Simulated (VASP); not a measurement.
Input of a VASP 6.6.1 run:

INCAR

```
  PREC = Accurate
  ENCUT = 600
  EDIFF = 1E-6
  ISMEAR = 0
  SIGMA = 0.02
  LREAL = F
  LASPH = T
  NELM = 200
  ALGO = Normal
  ISIF = 2
  LWAVE = F
  LCHARG = T
  GGA = PE
  LELF = T
  LVHAR = T
  NBANDS = 34
  GGA_COMPAT = F
  LMAXMIX = 6
```

KPOINTS

```
Automatic mesh
0
Gamma
  4 4 4
```

File POSCAR:

```
CsNdBr4
1.0
    0.0000000000      5.9085270293      5.9085270293
    5.9085270293      0.0000000000      5.9085270293
    5.9085270293      5.9085270293      0.0000000000
Cs Nd Br
1 1 4
Direct
    0.7500000000      0.7500000000      0.7500000000
    0.2500000000      0.2500000000      0.2500000000
    0.1162321536      0.6513035392      0.1162321536
    0.1162321536      0.1162321536      0.1162321536
    0.6513035392      0.1162321536      0.1162321536
    0.1162321536      0.1162321536      0.6513035392
```

Potentials or basis: VASP PAW PBE potentials, release 64 (Cs_sv, Nd, Br).

Command:

```console
$ cat potpaw_PBE.64/Cs_sv/POTCAR potpaw_PBE.64/Nd/POTCAR potpaw_PBE.64/Br/POTCAR > POTCAR
$ mpirun -np 1 vasp_std > vasp.out
```

(1) Predict the largest force.

(2) Predict the band gap on the k mesh.

(3) Estimate the pressure.

Answers

(1) 0.146 eV/Å.

(2) zero (an odd number of electrons rules out a gap without spin polarisation).

(3) -0.2 GPa.

Caveat: spin-orbit coupling is left out, which moves the levels of the heavy elements; an odd number of electrons without spin polarisation forces a metal; a magnetic or distorted state may lie lower; the run has no spin polarisation; semilocal functionals describe open f shells poorly, which spoils levels, moments and volumes.

Time and hardware: the PBE single point behind this (6 atoms in its input) took 3.7 min on one MPI rank of Intel Xeon 6975P-C (Granite Rapids). The host was shared with other jobs, which can slow a run.
